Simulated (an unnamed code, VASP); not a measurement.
## TePb: VASP beside the unnamed code

```
CELL_PARAMETERS angstrom
0.00000 3.27352 3.27352
3.27352 0.00000 3.27352
3.27352 3.27352 0.00000
ATOMIC_POSITIONS crystal
Pb 0.00000 0.00000 0.00000
Te 0.50000 0.50000 0.50000
```

Alike in both runs: task single point; functional r2SCAN; k mesh 7 × 7 × 7; occupations fermi-dirac, width 0.05 eV; non-collinear spin, spin-orbit coupling.

```csv
,VASP,unnamed code
version,VASP 6.6.1,unnamed code
potentials or method,"VASP PAW PBE potentials, release 64 (Pb_d, Te)",unnamed-code PAW
plane-wave cutoff (eV),520,500
valence electrons in the cell,20,30
```

|  | VASP | unnamed code | unnamed code less VASP |
| --- | --- | --- | --- |
| pressure (GPa) | -0.3 | -0.4 | -0.08 |

VASP's potentials were made for PBE, not for r2SCAN. VASP's potentials hold 20 valence electrons a cell and the unnamed code's 30, so a difference there can come from the potentials and not from the codes.

Run times:

|  | VASP | unnamed code |
| --- | --- | --- |
| wall time | not given | 17 s |
| run on | 1 core | 2 threads |
| processor | Intel Xeon 8259CL | Arm Neoverse V1 |
| launch command | `mpirun -np 1 vasp_ncl > vasp.out` | `dft run input.yaml --threads 2 --pin off --max-ram 5120MiB --backend cpu --events-out ev --progress --plain --runs-dir out` |

Each time is that of a single run on a host shared with other jobs, which can slow it. A time includes anything else that the run computed. The unnamed code was a development build.
